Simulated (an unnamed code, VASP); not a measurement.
YS: VASP beside the unnamed code

```
Y S
1.0
     0.00000    2.79852    2.74365
     2.79852    0.00000    2.74365
     2.79852    2.79852    0.00000
Y S
1 1
Direct
  0.50000 0.50000 0.50000
  0.00000 0.00000 0.00000
```

Change from the starting cell: equal xx and yy strain of +2 %.

Alike in both runs: task electric field gradients; functional LDA; k mesh 8 × 8 × 8; occupations fermi-dirac, width 0.01 eV; no spin polarisation.

```csv
,VASP,unnamed code
version,VASP 6.6.1,unnamed code
potentials or method,"VASP PAW LDA potentials, release 64 (Y_sv, S), cutoff 400 eV","all-electron PAW with datasets made for the crystal, scalar-relativistic"
```

```tsv
	VASP	unnamed code	unnamed code less VASP
pressure (GPa)	-7.1	-7.1	-0.02
traceless stress, the component that is largest in VASP (GPa)	2.59	2.57	-0.017
size of Vzz on the site where it differs most (V/Å²)	19.9	21.2	+1.31
```

LDA's correlation is that of Perdew and Zunger in VASP and of Perdew and Wang (1992) in the unnamed code. The unnamed code ran all-electron here, and VASP with PAW potentials.

How long it took:

|  | VASP | unnamed code |
| --- | --- | --- |
| wall time | not given | 6.7 s |
| run on | 1 core | 1 thread |
| processor | Intel Xeon 8481C | Intel Xeon Platinum 8488C (Sapphire Rapids) |
| launch command | `mpirun -np 1 vasp_std > vasp.out` | `dft run input.yaml --threads 1 --pin off --max-ram 3072MiB --backend cpu --events-out ev --progress --plain --runs-dir out` |

Each run was timed once on a host shared with other jobs, which can slow it. A time includes anything else that the run computed. The unnamed code was a development build. These times show the scale of the cost.
